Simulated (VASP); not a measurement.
# Ru2C in VASP: single point with PBE

Aim: the single point of Ru2C with PBE.

Program: VASP 6.6.1. These are calculated values, not measurements. Logs are shortened: lines on timing, memory, paths and dates and some standing lists are left out, and cuts for length are marked.

### 1 The cell of the first run

The typed cell holds 6 atoms: a = 3.356 Å, b = 3.356 Å, c = 8.170 Å, α = 90.00°, β = 90.00°, γ = 120.00°.

The cell was generated, and may not be a known phase.

### 2 Single point, PBE

Contents of INCAR:

```
ALGO = Normal
EDIFF = 1E-6
ENCUT = 600
GGA = PE
GGA_COMPAT = F
ISIF = 2
ISMEAR = 0
LASPH = T
LCHARG = F
LREAL = F
LWAVE = F
NBANDS = 41
NELM = 120
PREC = Accurate
SIGMA = 0.2
```

Contents of KPOINTS:

```
k-points
0
Gamma
  5 5 2
```

Contents of POSCAR:

```
Ru2C
1.0
    3.3556562302     -0.0000000026      0.0000000000
   -1.6778281128      2.9060835431      0.0000000000
    0.0000000000      0.0000000000      8.1699782466
Ru C
4 2
Direct
    0.3333333333      0.6666666667      0.7499882923
    0.6666666667      0.3333333333      0.2500117077
    0.0000000000      0.0000000000      0.5000000000
    0.0000000000      0.0000000000      0.0000000000
    0.0000000000      0.0000000000      0.7500054332
    0.0000000000      0.0000000000      0.2499945668
```

Potentials or basis: VASP PAW PBE potentials, release 64 (Ru_pv, C).

Started as:

```sh
cat potpaw_PBE.64/Ru_pv/POTCAR potpaw_PBE.64/C/POTCAR > POTCAR
mpirun -np 1 vasp_std > vasp.out
```

OUTCAR:

```text
EDIFF = 1E-6
   ENCUT = 600
   GGA = PE
   ISIF = 2
   ISMEAR = 0
   LASPH = T
   LREAL = F
   NELM = 120
   PREC = Accurate

 ion  position               nearest neighbor table
   1  0.333  0.667  0.750-   5 1.94   5 1.94   5 1.94   3 2.82   3 2.82   3 2.82   4 2.82   4 2.82
                             4 2.82
   2  0.667  0.333  0.250-   6 1.94   6 1.94   6 1.94   3 2.82   3 2.82   3 2.82   4 2.82   4 2.82
                             4 2.82
   3  0.000  0.000  0.500-   5 2.04   6 2.04   1 2.82   2 2.82   2 2.82   1 2.82   2 2.82   1 2.82

   4  0.000  0.000  0.000-   5 2.04   6 2.04   1 2.82   2 2.82   2 2.82   1 2.82   2 2.82   1 2.82

   5  0.000  0.000  0.750-   1 1.94   1 1.94   1 1.94   4 2.04   3 2.04
   6  0.000  0.000  0.250-   2 1.94   2 1.94   2 1.94   4 2.04   3 2.04

  LATTYP: Found a hexagonal cell.
 ALAT       =     3.3556562302
 C/A-ratio  =     2.4346886827

  Lattice vectors:

 A1 = (   3.3556562302,  -0.0000000026,   0.0000000000)
 A2 = (  -1.6778281128,   2.9060835431,   0.0000000000)
 A3 = (   0.0000000000,   0.0000000000,   8.1699782466)

Analysis of symmetry for initial positions (statically):
=====================================================================
 Subroutine PRICEL returns:
 Original cell was already a primitive cell.

 Routine SETGRP: Setting up the symmetry group for a
 hexagonal supercell.

 Subroutine GETGRP returns: Found 12 space group operations
 (whereof 12 operations were pure point group operations)
 out of a pool of 24 trial point group operations.

The static configuration has the point symmetry D_3d.

Analysis of symmetry for dynamics (positions and initial velocities):
=====================================================================
 Subroutine PRICEL returns:
 Original cell was already a primitive cell.

 Routine SETGRP: Setting up the symmetry group for a
 hexagonal supercell.

 Subroutine GETGRP returns: Found 12 space group operations
 (whereof 12 operations were pure point group operations)
 out of a pool of 24 trial point group operations.

The dynamic configuration has the point symmetry D_3d.

 Subroutine INISYM returns: Found 12 space group operations
 (whereof 12 operations are pure point group operations),
 and found     1 'primitive' translations

----------------------------------------------------------------------------------------

                                     Primitive cell

  volume of cell :      79.6721

  direct lattice vectors                    reciprocal lattice vectors
     3.355656230 -0.000000003  0.000000000     0.298004304  0.172052865  0.000000000
    -1.677828113  2.906083543  0.000000000     0.000000000  0.344105730  0.000000000
     0.000000000  0.000000000  8.169978247     0.000000000  0.000000000  0.122399347

  length of vectors
     3.355656230  3.355656230  8.169978247     0.344105730  0.344105730  0.122399347

  position of ions in fractional coordinates (direct lattice)
     0.333333333  0.666666667  0.749988292
     0.666666667  0.333333333  0.250011708
     0.000000000  0.000000000  0.500000000
     0.000000000  0.000000000  0.000000000
     0.000000000  0.000000000  0.750005433
     0.000000000  0.000000000  0.249994567

  ion indices of the primitive-cell ions
   primitive index   ion index
                 1           1
                 2           2
                 3           3
                 4           4
                 5           5
                 6           6

----------------------------------------------------------------------------------------

 KPOINTS: k-points

Automatic generation of k-mesh.
 Grid dimensions read from file:
 generate k-points for:    5    5    2

 Generating k-lattice:

  Cartesian coordinates                     Fractional coordinates (reciprocal lattice)
     0.059600861  0.034410573  0.000000000     0.200000000  0.000000000  0.000000000
     0.000000000  0.068821146  0.000000000     0.000000000  0.200000000  0.000000000
     0.000000000  0.000000000  0.061199673     0.000000000  0.000000000  0.500000000

  Length of vectors
     0.068821146  0.068821146  0.061199673

  Shift w.r.t. Gamma in fractional coordinates (k-lattice)
     0.000000000  0.000000000  0.000000000

 Subroutine IBZKPT returns following result:
 ===========================================

 Found     10 irreducible k-points:

 Following reciprocal coordinates:
            Coordinates               Weight
  0.000000  0.000000  0.000000      1.000000
  0.200000  0.000000  0.000000      6.000000
  0.400000  0.000000  0.000000      6.000000
  0.200000  0.200000  0.000000      6.000000
  0.400000  0.200000  0.000000      6.000000
  0.000000  0.000000  0.500000      1.000000
  0.200000  0.000000  0.500000      6.000000
  0.400000  0.000000  0.500000      6.000000
  0.200000  0.200000  0.500000      6.000000
  0.400000  0.200000  0.500000      6.000000
   k-points           NKPTS =     10   k-points in BZ     NKDIM =     10   number of bands    NBANDS=     41
   number of dos      NEDOS =    301   number of ions     NIONS =      6
   total plane-waves  NPLWV =  54880
   dimension x,y,z NGX =    28 NGY =   28 NGZ =   70
   dimension x,y,z NGXF=    56 NGYF=   56 NGZF=  140
   ions per type =               4   2
   NGX,Y,Z   is equivalent  to a cutoff of  13.87, 13.87, 14.24 a.u.
   NGXF,Y,Z  is equivalent  to a cutoff of  27.74, 27.74, 28.49 a.u.
 SYSTEM =  unknown system
   PREC   = accura    normal or accurate (medium, high low for compatibility)
   ISTART =      0    job   : 0-new  1-cont  2-samecut
   ICHARG =      2    charge: 1-file 2-atom 10-const
   ISPIN  =      1    spin polarized calculation?
   LNONCOLLINEAR =      F non collinear calculations
   LSORBIT =      F    spin-orbit coupling
   LASPH  =      T    aspherical Exc in radial PAW
   ENCUT  =  600.0 eV  44.10 Ry    6.64 a.u.   6.70  6.70 16.32*2*pi/ulx,y,z
   NELM   =    120;   NELMIN=  2; NELMDL= -5     # of ELM steps
   EDIFF  = 0.1E-05   stopping-criterion for ELM
   LREAL  =      F    real-space projection
   EDIFFG = 0.1E-04   stopping-criterion for IOM
   NSW    =      0    number of steps for IOM
   IBRION =     -1    ionic relax: 0-MD 1-quasi-New 2-CG
   NFREE  =      0    steps in history (QN), initial steepest desc. (CG)
   ISIF   =      2    stress and relaxation
   ISYM   =      2    0-nonsym 1-usesym 2-fastsym
   POTIM  = 0.5000    time-step for ionic-motion
   TEBEG  =    0.0;   TEEND  =   0.0 temperature during run
   PSTRESS=    0.0 pullay stress
   NELECT =      64.0000    total number of electrons
   NUPDOWN=      -1.0000    fix difference up-down
   EMIN   =  10.00;   EMAX   =-10.00  energy-range for DOS
   EFERMI =   0.00;   METHOD = LEGACY
   ISMEAR =     0;   SIGMA  =   0.20  broadening in eV -4-tet -1-fermi 0-gaus
   EFERMI_NEDOS =   21; number of points for ismear=-14 and -15
   IALGO  =     38    algorithm
   IMIX   =      4    mixing-type and parameters
     AMIX     =   0.40;   BMIX     =  1.00
     AMIX_MAG =   1.60;   BMIX_MAG =  1.00
  volume/ion in A,a.u.               =      13.28        89.61
  Fermi-wavevector in a.u.,A,eV,Ry     =   1.521830  2.875841 31.510618  2.315965
  Thomas-Fermi vector in A             =   2.630491
   LORBIT       =      0    0 simple, 1 ext, 2 COOP (PROOUT), +10 PAW based schemes
   GGA     = PE    functional components
   LHFCALC =     F    Hartree Fock is set to
   AEXX    =    0.0000 exact exchange contribution
   IVDW    =     0    specifies the selected vdW correction
   LEPSILON=     F    determine dielectric tensor
   LRPA    =     F    only Hartree local field effects (RPA)
 non-spin polarized calculation
 Gauss-broadening in eV      SIGMA  =   0.20
  energy-cutoff  :      600.00
  volume of cell :       79.67
 maximum number of plane-waves:      2708
 NGX is ok and might be reduce to    28

 number of electron      64.0000000 magnetization

 Free energy of the ion-electron system (eV)
  ---------------------------------------------------
  ext. energy  EPLUGINS =         0.00000000
  ---------------------------------------------------
  free energy    TOTEN  =       -51.49528457 eV

  energy without entropy =      -51.36113935  energy(sigma->0) =      -51.42821196

 E-fermi :   9.2513     XC(G=0): -12.6381

 val. band max:        9.2395558182   @ k =   0.0000   0.0000   0.0000
 cond. band min:       9.2756758458   @ k =   0.4000   0.0000   0.0000
 fundamental gap:      0.0361200276
 Fermi energy:         9.2512507165

 k-point     1 :       0.0000    0.0000    0.0000
  band No.  band energies     occupation
      1     -34.0241      2.00000
      2     -34.0241      2.00000
      3     -34.0165      2.00000
      4     -34.0165      2.00000
      5     -33.7998      2.00000
      6     -33.5473      2.00000
[... 33 lines left out ...]
     40      15.8643      0.00000
     41      16.4781      0.00000

 k-point     2 :       0.2000    0.0000    0.0000
  band No.  band energies     occupation
      1     -34.0899      2.00000
      2     -34.0594      2.00000
      3     -34.0372      2.00000
      4     -34.0270      2.00000
      5     -33.7541      2.00000
      6     -33.5606      2.00000
[... 33 lines left out ...]
     40      14.8438      0.00000
     41      15.5960      0.00000

 k-point     3 :       0.4000    0.0000    0.0000
  band No.  band energies     occupation
      1     -34.1915      2.00000
      2     -34.1169      2.00000
      3     -34.0582      2.00000
      4     -34.0441      2.00000
      5     -33.6671      2.00000
      6     -33.5625      2.00000
[... 33 lines left out ...]
     40      12.6411      0.00000
     41      14.6830      0.00000

 k-point     4 :       0.2000    0.2000    0.0000
  band No.  band energies     occupation
      1     -34.1623      2.00000
      2     -34.0958      2.00000
      3     -34.0621      2.00000
      4     -34.0559      2.00000
      5     -33.6770      2.00000
      6     -33.5817      2.00000
[... 33 lines left out ...]
     40      13.1522      0.00000
     41      15.7318      0.00000

 k-point     5 :       0.4000    0.2000    0.0000
  band No.  band energies     occupation
      1     -34.1974      2.00000
      2     -34.1169      2.00000
      3     -34.0804      2.00000
      4     -34.0787      2.00000
      5     -33.6189      2.00000
      6     -33.5470      2.00000
[... 33 lines left out ...]
     40      13.5449      0.00000
     41      13.7402      0.00000

 k-point     6 :       0.0000    0.0000    0.5000
  band No.  band energies     occupation
      1     -34.0203      2.00000
      2     -34.0203      2.00000
      3     -34.0203      2.00000
      4     -34.0203      2.00000
      5     -33.7261      2.00000
      6     -33.7260      2.00000
[... 33 lines left out ...]
     40      16.1560      0.00000
     41      16.1562      0.00000

 k-point     7 :       0.2000    0.0000    0.5000
  band No.  band energies     occupation
      1     -34.0768      2.00000
      2     -34.0768      2.00000
      3     -34.0321      2.00000
      4     -34.0321      2.00000
      5     -33.6836      2.00000
      6     -33.6835      2.00000
[... 33 lines left out ...]
     40      14.4713      0.00000
     41      16.2964      0.00000

 k-point     8 :       0.4000    0.0000    0.5000
  band No.  band energies     occupation
      1     -34.1569      2.00000
      2     -34.1569      2.00000
      3     -34.0512      2.00000
      4     -34.0512      2.00000
      5     -33.6155      2.00000
      6     -33.6154      2.00000
[... 33 lines left out ...]
     40      12.5484      0.00000
     41      15.3028      0.00000

 k-point     9 :       0.2000    0.2000    0.5000
  band No.  band energies     occupation
      1     -34.1316      2.00000
      2     -34.1316      2.00000
      3     -34.0596      2.00000
      4     -34.0596      2.00000
      5     -33.6272      2.00000
      6     -33.6272      2.00000
[... 33 lines left out ...]
     40      12.9004      0.00000
     41      15.9845      0.00000

 k-point    10 :       0.4000    0.2000    0.5000
  band No.  band energies     occupation
      1     -34.1585      2.00000
      2     -34.1584      2.00000
      3     -34.0815      2.00000
      4     -34.0815      2.00000
      5     -33.5818      2.00000
      6     -33.5818      2.00000
[... 33 lines left out ...]
     40      12.9447      0.00000
     41      14.8765      0.00000

------------------------ aborting loop because EDIFF is reached ----------------------------------------

  FORCE on cell =-STRESS in cart. coord.  units (eV):
  Direction    XX          YY          ZZ          XY          YZ          ZX
  --------------------------------------------------------------------------------------
  -------------------------------------------------------------------------------------
  Total       -0.0697088     -0.0697088     -0.0866349     -0.0000000     -0.0000000      0.0000000
  in kB       -1.4018191     -1.4018191     -1.7421954     -0.0000000     -0.0000000      0.0000000
  external PRESSURE =      -1.5152779 kB  Pullay stress =       0.0000000 kB

 VOLUME and BASIS-vectors are now :
 -----------------------------------------------------------------------------
  energy-cutoff  :      600.00
  volume of cell :       79.67
      direct lattice vectors                 reciprocal lattice vectors
     3.355656230 -0.000000003  0.000000000     0.298004304  0.172052865  0.000000000
    -1.677828113  2.906083543  0.000000000     0.000000000  0.344105730  0.000000000
     0.000000000  0.000000000  8.169978247     0.000000000  0.000000000  0.122399347

 POSITION                                       TOTAL-FORCE (eV/Angst)
 -----------------------------------------------------------------------------------
      0.00000      1.93739      6.12739         0.000000      0.000000      0.000740
      1.67783      0.96869      2.04259         0.000000      0.000000     -0.000740
      0.00000      0.00000      4.08499         0.000000     -0.000000      0.000000
      0.00000      0.00000      0.00000         0.000000     -0.000000      0.000000
      0.00000      0.00000      6.12753        -0.000000      0.000000     -0.000645
      0.00000      0.00000      2.04245        -0.000000     -0.000000      0.000645
 -----------------------------------------------------------------------------------
    total drift:                                0.000000      0.000000      0.000000

  FREE ENERGIE OF THE ION-ELECTRON SYSTEM (eV)
  ---------------------------------------------------
  free  energy   TOTEN  =       -51.4952845750 eV

  energy  without entropy=      -51.3611393483  energy(sigma->0) =      -51.42821196
```

Wall time 72 s (1 thread of Intel Xeon (Emerald Rapids), shared host); peak memory 0.23 GiB.

What came out:

| Property | Result |
| --- | --- |
| Free energy | -51.4953 eV |
| Pressure | -0.2 GPa |
| Band gap on the k mesh | zero (bands 32 and 33 overlap by 0.27 eV) |

Caveat: the k points lie up to 0.43 Å⁻¹ apart.

The gap in the log of VASP goes by the Fermi energy; the results here count the filled bands.